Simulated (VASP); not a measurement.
# CdS5 (P-62m) in VASP: further runs

The runs below take CdS5 through single point, with PBE.

Everything below comes from runs of VASP 6.6.1. Logs are shortened: lines on timing, memory, paths and dates and some standing lists are left out, and cuts for length are marked.

## (1) The cell of the first run

It takes space group P-62m (No. 189, hexagonal). Conventional cell: a = 6.051 Å, b = 6.051 Å, c = 3.512 Å, α = 90.00°, β = 90.00°, γ = 120.00°. Within 3.7 Å of Cd (site symmetry -62m) lie 12 S at 2.84 to 3.49 Å and 2 Cd at 3.51 Å. S (site symmetry m2m) has 10 S at 2.60 to 3.51 Å and 2 Cd at 2.84 Å within 3.6 Å. Within 3.6 Å of S (site symmetry -6) lie 11 S at 2.60 to 3.51 Å and 3 Cd at 3.49 Å.

The cell was generated, and may not be a known phase.

## (2) Single point, PBE

Contents of INCAR:

```
SYSTEM = CdS5
PREC = Accurate
ENCUT = 500
EDIFF = 1E-6
ISMEAR = 0
SIGMA = 0.2
LREAL = .FALSE.
LASPH = .TRUE.
NELM = 120
ALGO = Normal
ISIF = 2
LWAVE = .FALSE.
LCHARG = .TRUE.
GGA = PE
LELF = .TRUE.
LVHAR = .TRUE.
NBANDS = 30
GGA_COMPAT = .FALSE.
```

Contents of KPOINTS:

```
Automatic mesh
0
G
  4 4 3
  0 0 0
```

Contents of POSCAR:

```
CdS5
1.0
    6.0509202471     -0.0000000031      0.0000000000
   -3.0254601208      5.2402506518      0.0000000000
    0.0000000000      0.0000000000      3.5116375318
Cd S
1 5
Direct
    0.0000000000      0.0000000000      0.5000000000
    0.6315694765      0.6315694765      0.0000000000
    0.3333333333      0.6666666667      0.5000000000
    0.0000000000      0.3684305235      0.0000000000
    0.3684305235      0.0000000000      0.0000000000
    0.6666666667      0.3333333333      0.5000000000
```

Potentials or basis: VASP PAW PBE potentials, release 64 (Cd, S).

Launch:

```console
> cat potpaw_PBE.64/Cd/POTCAR potpaw_PBE.64/S/POTCAR > POTCAR
> mpirun -np 1 vasp_std > vasp.out
```

OUTCAR:

```text
SYSTEM = CdS5
   PREC = Accurate
   ENCUT = 500
   EDIFF = 1E-6
   ISMEAR = 0
   LREAL = .FALSE.
   LASPH = .TRUE.
   NELM = 120
   ISIF = 2
   GGA = PE

 ion  position               nearest neighbor table
   1  0.000  0.000  0.500-   4 2.84   4 2.84   5 2.84   5 2.84   2 2.84   2 2.84
   2  0.632  0.632  0.000-   6 2.60   6 2.60   3 2.60   3 2.60   1 2.84   1 2.84
   3  0.333  0.667  0.500-   5 2.60   5 2.60   4 2.60   4 2.60   2 2.60   2 2.60
   4  0.000  0.368  0.000-   6 2.60   6 2.60   3 2.60   3 2.60   1 2.84   1 2.84
   5  0.368  0.000  0.000-   3 2.60   3 2.60   6 2.60   6 2.60   1 2.84   1 2.84
   6  0.667  0.333  0.500-   4 2.60   4 2.60   5 2.60   5 2.60   2 2.60   2 2.60

  LATTYP: Found a hexagonal cell.
 ALAT       =     6.0509202471
 C/A-ratio  =     0.5803476807

  Lattice vectors:

 A1 = (   6.0509202471,  -0.0000000031,   0.0000000000)
 A2 = (  -3.0254601208,   5.2402506518,   0.0000000000)
 A3 = (   0.0000000000,   0.0000000000,   3.5116375318)

Analysis of symmetry for initial positions (statically):
=====================================================================
 Subroutine PRICEL returns:
 Original cell was already a primitive cell.

 Routine SETGRP: Setting up the symmetry group for a
 hexagonal supercell.

 Subroutine GETGRP returns: Found 12 space group operations
 (whereof 12 operations were pure point group operations)
 out of a pool of 24 trial point group operations.

The static configuration has the point symmetry D_3h.

Analysis of symmetry for dynamics (positions and initial velocities):
=====================================================================
 Subroutine PRICEL returns:
 Original cell was already a primitive cell.

 Routine SETGRP: Setting up the symmetry group for a
 hexagonal supercell.

 Subroutine GETGRP returns: Found 12 space group operations
 (whereof 12 operations were pure point group operations)
 out of a pool of 24 trial point group operations.

The dynamic configuration has the point symmetry D_3h.

 Subroutine INISYM returns: Found 12 space group operations
 (whereof 12 operations are pure point group operations),
 and found     1 'primitive' translations

----------------------------------------------------------------------------------------

[... 83 lines left out ...]
   EDIFF  = 0.1E-05   stopping-criterion for ELM
   LREAL  =      F    real-space projection
   EDIFFG = 0.1E-04   stopping-criterion for IOM
   NSW    =      0    number of steps for IOM
   IBRION =     -1    ionic relax: 0-MD 1-quasi-New 2-CG
   NFREE  =      0    steps in history (QN), initial steepest desc. (CG)
   ISIF   =      2    stress and relaxation
   ISYM   =      2    0-nonsym 1-usesym 2-fastsym
   POTIM  = 0.5000    time-step for ionic-motion
   TEBEG  =    0.0;   TEEND  =   0.0 temperature during run
   PSTRESS=    0.0 pullay stress
   NELECT =      42.0000    total number of electrons
   NUPDOWN=      -1.0000    fix difference up-down
   EMIN   =  10.00;   EMAX   =-10.00  energy-range for DOS
   EFERMI =   0.00;   METHOD = LEGACY
   ISMEAR =     0;   SIGMA  =   0.20  broadening in eV -4-tet -1-fermi 0-gaus
   EFERMI_NEDOS =   21; number of points for ismear=-14 and -15
   IALGO  =     38    algorithm
   IMIX   =      4    mixing-type and parameters
     AMIX     =   0.40;   BMIX     =  1.00
     AMIX_MAG =   1.60;   BMIX_MAG =  1.00
  volume/ion in A,a.u.               =      18.56       125.24
  Fermi-wavevector in a.u.,A,eV,Ry     =   1.182851  2.235265 19.036422  1.399138
  Thomas-Fermi vector in A             =   2.319097
   LORBIT       =      0    0 simple, 1 ext, 2 COOP (PROOUT), +10 PAW based schemes
   GGA     = PE    functional components
   LHFCALC =     F    Hartree Fock is set to
   AEXX    =    0.0000 exact exchange contribution
   IVDW    =     0    specifies the selected vdW correction
   LEPSILON=     F    determine dielectric tensor
   LRPA    =     F    only Hartree local field effects (RPA)
 non-spin polarized calculation
 Gauss-broadening in eV      SIGMA  =   0.20
  energy-cutoff  :      500.00
  volume of cell :      111.35
 maximum number of plane-waves:      2844
 NGX is ok and might be reduce to    48

 number of electron      42.0000000 magnetization

 Free energy of the ion-electron system (eV)
  ---------------------------------------------------
  ext. energy  EPLUGINS =         0.00000000
  ---------------------------------------------------
  free energy    TOTEN  =       -18.01387310 eV

  energy without entropy =      -17.91967389  energy(sigma->0) =      -17.96677349

 E-fermi :   5.6081     XC(G=0): -10.4666

 val. band max:        5.5752005195   @ k =   0.2500   0.0000   0.0000
 cond. band min:       5.6236918543   @ k =   0.2500   0.2500   0.3333
 fundamental gap:      0.0484913348
 Fermi energy:         5.6081472051

 k-point     1 :       0.0000    0.0000    0.0000
  band No.  band energies     occupation
      1     -10.6393      2.00000
      2      -7.9925      2.00000
      3      -7.4978      2.00000
      4      -7.4978      2.00000
      5      -4.5417      2.00000
      6      -3.0078      2.00000
[... 253 lines left out ...]
     29      11.1381      0.00000
     30      13.3347      0.00000

------------------------ aborting loop because EDIFF is reached ----------------------------------------

  FORCE on cell =-STRESS in cart. coord.  units (eV):
  Direction    XX          YY          ZZ          XY          YZ          ZX
  --------------------------------------------------------------------------------------
  -------------------------------------------------------------------------------------
  Total       -0.1526814     -0.1526814     -0.1024411     -0.0000000     -0.0000000      0.0000000
  in kB       -2.1969167     -2.1969167     -1.4740143     -0.0000000     -0.0000000      0.0000000
  external PRESSURE =      -1.9559492 kB  Pullay stress =       0.0000000 kB

 VOLUME and BASIS-vectors are now :
 -----------------------------------------------------------------------------
  energy-cutoff  :      500.00
  volume of cell :      111.35
      direct lattice vectors                 reciprocal lattice vectors
     6.050920247 -0.000000003  0.000000000     0.165264118  0.095415283  0.000000000
    -3.025460121  5.240250652  0.000000000     0.000000000  0.190830566  0.000000000
     0.000000000  0.000000000  3.511637532     0.000000000  0.000000000  0.284767431

 POSITION                                       TOTAL-FORCE (eV/Angst)
 -----------------------------------------------------------------------------------
      0.00000      0.00000      1.75582         0.000000     -0.000000      0.000000
      1.91079      3.30958      0.00000        -0.034918     -0.060480      0.000000
      0.00000      3.49350      1.75582         0.000000     -0.000000      0.000000
     -1.11467      1.93067      0.00000        -0.034918      0.060480     -0.000000
      2.22934     -0.00000      0.00000         0.069836     -0.000000     -0.000000
      3.02546      1.74675      1.75582         0.000000     -0.000000      0.000000
 -----------------------------------------------------------------------------------
    total drift:                                0.000000      0.000000     -0.000000

  FREE ENERGIE OF THE ION-ELECTRON SYSTEM (eV)
  ---------------------------------------------------
  free  energy   TOTEN  =       -18.0138730959 eV

  energy  without entropy=      -17.9196738882  energy(sigma->0) =      -17.96677349
```

Run time: 50 s. Hardware: 1 thread of Intel Xeon 8481C, shared host; peak memory 0.23 GiB.

Results:

```yaml
Free_energy: -18.0139 eV
Pressure: -0.2 GPa
Largest_force: 0.070 eV/Å
Band_gap_on_the_k_mesh: zero (bands 21 and 22 overlap by 0.92 eV)
```

Forces in eV/Å, atoms in the order of the input:
```
Cd   0.000  0.000  0.000
S   -0.035 -0.060  0.000
S    0.000  0.000  0.000
S   -0.035  0.060  0.000
S    0.070  0.000  0.000
S    0.000  0.000  0.000
```

Caveat: the k points lie up to 0.60 Å⁻¹ apart, too coarse for converged energies and pressures of a metal.

## (3) Single point, PBE

This run uses another cell than the first one, of 47.07 Å³/atom.

Contents of INCAR:

```
SYSTEM = CdS5
ALGO = Normal
EDIFF = 1E-6
ENCUT = 500
GGA = PE
GGA_COMPAT = .FALSE.
ISIF = 2
ISMEAR = 0
LASPH = .TRUE.
LCHARG = .TRUE.
LELF = .TRUE.
LREAL = .FALSE.
LVHAR = .TRUE.
LWAVE = .FALSE.
NBANDS = 30
NELM = 120
PREC = Accurate
SIGMA = 0.2
```

Contents of KPOINTS:

```
k-points
0
G
  4 4 2
  0 0 0
```

Contents of POSCAR:

```
CdS5
1.0
    6.1774986781      0.0000000000      0.0000000000
   -3.0887493390      5.3498707870      0.0000000000
    0.0000000000      0.0000000000      8.5450972602
Cd S
1 5
Direct
    0.0000000000      0.0000000000      0.0000000000
    0.3049328183      0.0000000000      0.5000000000
    0.0000000000      0.3049328183      0.5000000000
    0.6950671817      0.6950671817      0.5000000000
    0.0000000000      0.0000000000      0.3469681167
    0.0000000000      0.0000000000      0.6530318833
```

Potentials or basis: VASP PAW PBE potentials, release 64 (Cd, S).

Launch:

```console
> cat potpaw_PBE.64/Cd/POTCAR potpaw_PBE.64/S/POTCAR > POTCAR
> mpirun -np 1 vasp_std > vasp.out
```

Run time: 81 s. Hardware: 1 thread of Intel Xeon 8481C, shared host; peak memory 0.39 GiB.

Results (log left out):

| Quantity | Value |
| --- | --- |
| Free energy | -15.7735 eV |
| Pressure | -0.1 GPa |
| Largest force | 0.125 eV/Å |
| Band gap on the k mesh | zero (bands 21 and 22 overlap by 0.04 eV) |

Forces in eV/Å, atoms in the order of the input:
```
Cd   0.000  0.000  0.000
S   -0.044  0.000  0.000
S    0.022 -0.038  0.000
S    0.022  0.038  0.000
S    0.000  0.000  0.125
S    0.000  0.000 -0.125
```

Stress tensor (GPa, compression positive):
```
-0.02  0.00  0.00
 0.00 -0.02  0.00
 0.00  0.00 -0.21
```

Levels at points of the mesh, in eV from the Fermi level:
```csv
k point,band 17,band 18,band 19,band 20,band 21,band 22,band 23,band 24
"(0.00, 0.00, 0.00)",-2.36,-1.93,-1.78,-1.78,-1.15,0.15,0.15,0.19
"(0.50, 0.00, 0.00)",-2.97,-2.52,-1.75,-1.30,-0.71,0.06,0.13,0.18
"(0.00, 0.00, 0.50)",-2.36,-2.02,-1.78,-1.78,0.10,0.10,0.22,0.34
"(0.50, 0.00, 0.50)",-2.97,-2.51,-1.60,-1.30,0.07,0.21,0.22,0.45
```

Caveat: the k points lie up to 0.37 Å⁻¹ apart; semilocal functionals underestimate gaps, and a narrow one can read as zero.

[end of part 1 of 2]

The gap in the log of VASP goes by the Fermi energy; the results here count the filled bands.